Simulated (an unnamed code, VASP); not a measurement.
# CaZr in VASP and in the unnamed code

```
Ca Zr
1.0
     3.28662    0.00000    0.00000
     0.00000    3.28662    0.00000
     0.00000    0.00000    4.30782
Ca Zr
1 1
Direct
  0.50000 0.50000 0.50000
  0.00000 0.00000 0.00000
```

Alike in both runs: task relaxation of cell and atoms; functional PBE; k mesh 6 × 6 × 4; occupations gaussian, width 0.1 eV; no spin polarisation.

|  | VASP | unnamed code |
| --- | --- | --- |
| version | VASP 6.6.1 | unnamed code |
| potentials or method | VASP PAW PBE potentials, release 64 (Ca_sv, Zr_sv), cutoff 600 eV | scalar-relativistic, plane waves, PAW |
| valence electrons in the cell | 22 | 22 |

The unnamed code gave:

| Property | Result |
| --- | --- |
| gap on the k mesh at the Fermi level, each at its own relaxed structure (eV) | none |
| relaxed volume (Å³/atom) | 28.18 |
| relaxed length of the cell vector where the two differ most in proportion (Å) | 5.302 |

What did VASP give for the same quantities?

gap on the k mesh at the Fermi level, each at its own relaxed structure (eV): none; relaxed volume (Å³/atom): 28.30; relaxed length of the cell vector where the two differ most in proportion (Å): 5.319.

A gap of «none» marks a metal or a gap that the smearing closes.

The k mesh is coarse, so the values compare programs but aren't converged. Noted on VASP's run: the volume moved by over 15 %.

Cost of the runs:

|  | VASP | unnamed code |
| --- | --- | --- |
| wall time | not given | 8.1 s |
| run on | 1 core | 1 thread |
| processor | Intel Xeon 6975P-C (Granite Rapids) | Intel Xeon Platinum 8581C (Emerald Rapids) |
| launch command | `mpirun -np 1 vasp_std > vasp.out` | `dft run input.yaml --threads 1 --pin off --max-ram 2560MiB --backend cpu --events-out ev --progress --plain --runs-dir out` |

Each run was timed once on a shared host, so it is rough. The unnamed code's time covers its whole relaxation, of 10 steps. The unnamed code was a development build.
